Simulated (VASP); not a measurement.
# Li2S (P1) in VASP: a series of runs

Li2S is run at these levels: r2SCAN; tasks: single point.

All numbers are computed with VASP 6.6.1; they aren't measurements. Logs are shortened: lines on timing, memory, paths and dates and some standing lists are left out, and cuts for length are marked.

**1. The cell of the first run**

The typed cell holds 3 atoms: a = 4.023 Å, b = 4.023 Å, c = 4.023 Å, α = 60.00°, β = 60.00°, γ = 60.00°.

**2. Single point, r2SCAN**

Input file POSCAR:

```
Li2S
1.0
    0.0000000000      2.8445000000      2.8445000000
    2.8445000000      0.0000000000      2.8445000000
    2.8445000000      2.8445000000      0.0000000000
Li S
2 1
Direct
    0.2434977036      0.2312803036      0.2652184458
    0.7713440530      0.7371938968      0.7569800265
   -0.0032114420      0.0068216405     -0.0048031794
```

Input file INCAR.step1:

```
SYSTEM = Li2S
  ALGO = Normal
  EDIFF = 1E-5
  ENCUT = 830
  GGA = PE
  GGA_COMPAT = .FALSE.
  ISMEAR = 0
  LASPH = .TRUE.
  LCHARG = .FALSE.
  LREAL = .FALSE.
  LWAVE = .TRUE.
  NBANDS = 13
  NELM = 120
  PREC = Accurate
  SIGMA = 0.01
```

Input file INCAR.step2:

```
SYSTEM = Li2S
  ALGO = Normal
  EDIFF = 1E-6
  ENCUT = 830
  GGA_COMPAT = .FALSE.
  ISIF = 2
  ISMEAR = 0
  ISTART = 1
  LASPH = .TRUE.
  LCHARG = .TRUE.
  LELF = .TRUE.
  LMIXTAU = .TRUE.
  LREAL = .FALSE.
  LVHAR = .TRUE.
  LWAVE = .FALSE.
  METAGGA = R2SCAN
  NBANDS = 13
  NELM = 120
  PREC = Accurate
  SIGMA = 0.01
```

Input file KPOINTS:

```
k-points
0
G
  3 3 3
  0 0 0
```

Potentials or basis: VASP PAW PBE potentials, release 64 (Li_sv, S).

Command:

```sh
$ cat potpaw_PBE.64/Li_sv/POTCAR potpaw_PBE.64/S/POTCAR > POTCAR
$ cp INCAR.step1 INCAR
$ mpirun -np 1 vasp_std > vasp.out
$ cp INCAR.step2 INCAR
$ mpirun -np 1 vasp_std > vasp.out
```

OUTCAR:

```text
SYSTEM = Li2S
   EDIFF = 1E-6
   ENCUT = 830
   ISIF = 2
   ISMEAR = 0
   ISTART = 1
   LASPH = .TRUE.
   LREAL = .FALSE.
   METAGGA = R2SCAN
   NELM = 120
   PREC = Accurate

 ion  position               nearest neighbor table
   1  0.243  0.231  0.265-   3 2.40   3 2.44   3 2.48   3 2.55
   2  0.771  0.737  0.757-   3 2.40   3 2.41   3 2.50   3 2.55
   3  0.997  0.007  0.995-   1 2.40   2 2.40   2 2.41   1 2.44   1 2.48   2 2.50   2 2.55   1 2.55

  LATTYP: Found a face centered cubic cell.
 ALAT       =     5.6890000000

  Lattice vectors:

 A1 = (   0.0000000000,   2.8445000000,   2.8445000000)
 A2 = (   2.8445000000,   0.0000000000,   2.8445000000)
 A3 = (   2.8445000000,   2.8445000000,   0.0000000000)

Analysis of symmetry for initial positions (statically):
=====================================================================
 Subroutine PRICEL returns:
 Original cell was already a primitive cell.

 Routine SETGRP: Setting up the symmetry group for a
 face centered cubic supercell.

 Subroutine GETGRP returns: Found  1 space group operations
 (whereof  1 operations were pure point group operations)
 out of a pool of 48 trial point group operations.

The static configuration has the point symmetry C_1 .

Analysis of symmetry for dynamics (positions and initial velocities):
=====================================================================
 Subroutine PRICEL returns:
 Original cell was already a primitive cell.

 Routine SETGRP: Setting up the symmetry group for a
 face centered cubic supercell.

 Subroutine GETGRP returns: Found  1 space group operations
 (whereof  1 operations were pure point group operations)
 out of a pool of 48 trial point group operations.

The dynamic configuration has the point symmetry C_1 .

 Subroutine INISYM returns: Found  1 space group operations
 (whereof  1 operations are pure point group operations),
 and found     1 'primitive' translations

----------------------------------------------------------------------------------------

                                     Primitive cell

  volume of cell :      46.0307

  direct lattice vectors                    reciprocal lattice vectors
     0.000000000  2.844500000  2.844500000    -0.175777817  0.175777817  0.175777817
     2.844500000  0.000000000  2.844500000     0.175777817 -0.175777817  0.175777817
     2.844500000  2.844500000  0.000000000     0.175777817  0.175777817 -0.175777817

  length of vectors
     4.022730478  4.022730478  4.022730478     0.304456110  0.304456110  0.304456110

  position of ions in fractional coordinates (direct lattice)
     0.243497704  0.231280304  0.265218446
     0.771344053  0.737193897  0.756980027
     0.996788558  0.006821641  0.995196821

  ion indices of the primitive-cell ions
   primitive index   ion index
                 1           1
                 2           2
                 3           3

----------------------------------------------------------------------------------------

 KPOINTS: k-points

Automatic generation of k-mesh.
 Grid dimensions read from file:
 generate k-points for:    3    3    3

 Generating k-lattice:

  Cartesian coordinates                     Fractional coordinates (reciprocal lattice)
    -0.058592606  0.058592606  0.058592606     0.333333333  0.000000000  0.000000000
     0.058592606 -0.058592606  0.058592606     0.000000000  0.333333333  0.000000000
     0.058592606  0.058592606 -0.058592606     0.000000000  0.000000000  0.333333333

  Length of vectors
     0.101485370  0.101485370  0.101485370

  Shift w.r.t. Gamma in fractional coordinates (k-lattice)
     0.000000000  0.000000000  0.000000000

 Subroutine IBZKPT returns following result:
 ===========================================

 Found     14 irreducible k-points:

 Following reciprocal coordinates:
            Coordinates               Weight
  0.000000  0.000000  0.000000      1.000000
  0.333333  0.000000  0.000000      2.000000
  0.000000  0.333333  0.000000      2.000000
  0.000000  0.000000  0.333333      2.000000
  0.333333  0.333333  0.333333      2.000000
  0.333333  0.333333  0.000000      2.000000
  0.000000  0.333333  0.333333      2.000000
  0.333333  0.000000  0.333333      2.000000
 -0.333333  0.333333  0.000000      2.000000
  0.000000 -0.333333  0.333333      2.000000
  0.333333  0.000000 -0.333333      2.000000
  0.333333  0.333333 -0.333333      2.000000
 -0.333333  0.333333 -0.333333      2.000000
  0.333333 -0.333333 -0.333333      2.000000
   k-points           NKPTS =     14   k-points in BZ     NKDIM =     14   number of bands    NBANDS=     13
   number of dos      NEDOS =    301   number of ions     NIONS =      3
   total plane-waves  NPLWV =  64000
   dimension x,y,z NGX =    40 NGY =   40 NGZ =   40
   dimension x,y,z NGXF=    80 NGYF=   80 NGZF=   80
   ions per type =               2   1
   NGX,Y,Z   is equivalent  to a cutoff of  16.53, 16.53, 16.53 a.u.
   NGXF,Y,Z  is equivalent  to a cutoff of  33.06, 33.06, 33.06 a.u.
 SYSTEM =  Li2S
   PREC   = accura    normal or accurate (medium, high low for compatibility)
   ISTART =      1    job   : 0-new  1-cont  2-samecut
   ICHARG =      0    charge: 1-file 2-atom 10-const
   ISPIN  =      1    spin polarized calculation?
   LNONCOLLINEAR =      F non collinear calculations
   LSORBIT =      F    spin-orbit coupling
   LASPH  =      T    aspherical Exc in radial PAW
   ENCUT  =  830.0 eV  61.00 Ry    7.81 a.u.   9.45  9.45  9.45*2*pi/ulx,y,z
   NELM   =    120;   NELMIN=  2; NELMDL=  0     # of ELM steps
   EDIFF  = 0.1E-05   stopping-criterion for ELM
   LREAL  =      F    real-space projection
   EDIFFG = 0.1E-04   stopping-criterion for IOM
   NSW    =      0    number of steps for IOM
   IBRION =     -1    ionic relax: 0-MD 1-quasi-New 2-CG
   NFREE  =      0    steps in history (QN), initial steepest desc. (CG)
   ISIF   =      2    stress and relaxation
   ISYM   =      2    0-nonsym 1-usesym 2-fastsym
   POTIM  = 0.5000    time-step for ionic-motion
   TEBEG  =    0.0;   TEEND  =   0.0 temperature during run
   PSTRESS=    0.0 pullay stress
   NELECT =      12.0000    total number of electrons
   NUPDOWN=      -1.0000    fix difference up-down
   EMIN   =  10.00;   EMAX   =-10.00  energy-range for DOS
   EFERMI =   0.00;   METHOD = LEGACY
   ISMEAR =     0;   SIGMA  =   0.01  broadening in eV -4-tet -1-fermi 0-gaus
   EFERMI_NEDOS =   21; number of points for ismear=-14 and -15
   IALGO  =     38    algorithm
   IMIX   =      4    mixing-type and parameters
     AMIX     =   0.40;   BMIX     =  1.00
     AMIX_MAG =   1.60;   BMIX_MAG =  1.00
  volume/ion in A,a.u.               =      15.34       103.54
  Fermi-wavevector in a.u.,A,eV,Ry     =   1.045810  1.976294 14.880934  1.093718
  Thomas-Fermi vector in A             =   2.180621
   LORBIT       =      0    0 simple, 1 ext, 2 COOP (PROOUT), +10 PAW based schemes
   METAGGA = R2SCAN    functional components
   LHFCALC =     F    Hartree Fock is set to
   AEXX    =    0.0000 exact exchange contribution
   IVDW    =     0    specifies the selected vdW correction
   LEPSILON=     F    determine dielectric tensor
   LRPA    =     F    only Hartree local field effects (RPA)
 non-spin polarized calculation
 Gauss-broadening in eV      SIGMA  =   0.01
  energy-cutoff  :      830.00
  volume of cell :       46.03
 maximum number of plane-waves:      2512
 NGX is ok and might be reduce to    40
   NGX = 19   NGY = 19   NGZ = 19

 number of electron      11.9999999 magnetization

 Free energy of the ion-electron system (eV)
  ---------------------------------------------------
  ext. energy  EPLUGINS =         0.00000000
  ---------------------------------------------------
  free energy    TOTEN  =       -17.30820154 eV

  energy without entropy =      -17.30820154  energy(sigma->0) =      -17.30820154

 E-fermi :   1.4292     XC(G=0):  -8.9163

 val. band max:        1.3326009198   @ k =   0.0000   0.0000   0.0000
 cond. band min:       5.8675482360   @ k =   0.0000   0.3333   0.3333
 fundamental gap:      4.5349473162
 Fermi energy:         1.4291909683

 k-point     1 :       0.0000    0.0000    0.0000
  band No.  band energies     occupation
      1     -44.4009      2.00000
      2     -44.3582      2.00000
      3     -10.2390      2.00000
      4       1.1475      2.00000
      5       1.2328      2.00000
      6       1.3326      2.00000
      7       6.2755      0.00000
      8       8.1227      0.00000
      9       8.1510      0.00000
     10       8.1945      0.00000
     11      12.9670      0.00000
     12      12.9917      0.00000
     13      14.4342      0.00000

 k-point     2 :       0.3333    0.0000    0.0000
  band No.  band energies     occupation
      1     -44.3902      2.00000
      2     -44.3676      2.00000
      3      -9.9088      2.00000
      4      -1.0556      2.00000
      5       0.7589      2.00000
      6       0.8640      2.00000
      7       7.8397      0.00000
      8       8.4637      0.00000
      9       8.5975      0.00000
     10       9.8819      0.00000
     11      12.5121      0.00000
     12      12.6027      0.00000
     13      15.6302      0.00000

 k-point     3 :       0.0000    0.3333    0.0000
  band No.  band energies     occupation
      1     -44.3896      2.00000
      2     -44.3682      2.00000
      3      -9.9171      2.00000
      4      -1.0727      2.00000
      5       0.7505      2.00000
      6       0.9213      2.00000
      7       7.7972      0.00000
      8       8.4957      0.00000
      9       8.7310      0.00000
     10       9.9213      0.00000
     11      12.3854      0.00000
     12      12.5067      0.00000
     13      15.6346      0.00000
[... 145 lines left out ...]
 k-point    13 :      -0.3333    0.3333   -0.3333
  band No.  band energies     occupation
      1     -44.3807      2.00000
      2     -44.3762      2.00000
      3      -9.6966      2.00000
      4      -1.0612      2.00000
      5      -0.5756      2.00000
      6       0.3091      2.00000
      7       6.9330      0.00000
      8      10.0617      0.00000
      9      10.8650      0.00000
     10      11.6395      0.00000
     11      12.0392      0.00000
     12      12.1609      0.00000
     13      16.9654      0.00000

 k-point    14 :       0.3333   -0.3333   -0.3333
  band No.  band energies     occupation
      1     -44.3820      2.00000
      2     -44.3749      2.00000
      3      -9.6936      2.00000
      4      -1.0453      2.00000
      5      -0.5681      2.00000
      6       0.2760      2.00000
      7       6.8935      0.00000
      8      10.0643      0.00000
      9      10.9720      0.00000
     10      11.6428      0.00000
     11      11.8281      0.00000
     12      12.2758      0.00000
     13      16.9572      0.00000

------------------------ aborting loop because EDIFF is reached ----------------------------------------

  FORCE on cell =-STRESS in cart. coord.  units (eV):
  Direction    XX          YY          ZZ          XY          YZ          ZX
  --------------------------------------------------------------------------------------
  -------------------------------------------------------------------------------------
  Total        0.1068647      0.0799965      0.1157730      0.0993595     -0.0364736      0.0701154
  in kB        3.7196065      2.7844132      4.0296745      3.4583742     -1.2695257      2.4404838
  external PRESSURE =       3.5112314 kB  Pullay stress =       0.0000000 kB

 VOLUME and BASIS-vectors are now :
 -----------------------------------------------------------------------------
  energy-cutoff  :      830.00
  volume of cell :       46.03
      direct lattice vectors                 reciprocal lattice vectors
     0.000000000  2.844500000  2.844500000    -0.175777817  0.175777817  0.175777817
     2.844500000  0.000000000  2.844500000     0.175777817 -0.175777817  0.175777817
     2.844500000  2.844500000  0.000000000     0.175777817  0.175777817 -0.175777817

 POSITION                                       TOTAL-FORCE (eV/Angst)
 -----------------------------------------------------------------------------------
      1.41229      1.44704      1.35051         0.003553     -0.024286      0.240956
      4.25018      4.34732      4.29104         0.036179     -0.274412     -0.094423
      2.85024      5.66620      2.85477        -0.039732      0.298698     -0.146534
 -----------------------------------------------------------------------------------
    total drift:                               -0.006452     -0.037258      0.003925

  FREE ENERGIE OF THE ION-ELECTRON SYSTEM (eV)
  ---------------------------------------------------
  free  energy   TOTEN  =       -17.3082015393 eV

  energy  without entropy=      -17.3082015393  energy(sigma->0) =      -17.30820154
```

It took 77 s on 1 thread of Intel Xeon Platinum 8488C (Sapphire Rapids), shared host; peak memory 0.25 GiB.

Results:

| Quantity | Value |
| --- | --- |
| Free energy | -17.3082 eV |
| Pressure | 0.4 GPa |
| Largest force | 0.335 eV/Å |
| Band gap on the k mesh | 4.53 eV (least direct gap 4.94 eV) |

Forces on the atoms (eV/Å):
```
Li   0.004 -0.024  0.241
Li   0.036 -0.274 -0.094
S   -0.040  0.299 -0.147
```

Stress tensor (GPa, compression positive):
```
 0.37  0.35  0.24
 0.35  0.28 -0.13
 0.24 -0.13  0.40
```

Levels at points of the mesh, in eV from the valence-band top:
```
           k point  band 3  band 4  band 5  band 6  band 7  band 8  band 9  band 10
(0.00, 0.00, 0.00)  -11.57   -0.19   -0.10    0.00    4.94    6.79    6.82     6.86
```

Caveat: the k points lie up to 0.64 Å⁻¹ apart; the PAW data sets were made with another functional, which shifts forces and pressure a little; an odd mesh through Γ misses points on the zone boundary, where band edges can lie. r2SCAN opens gaps a little over a GGA but as a rule still falls short of measured ones.

(Part 1 of 2 ends here.)
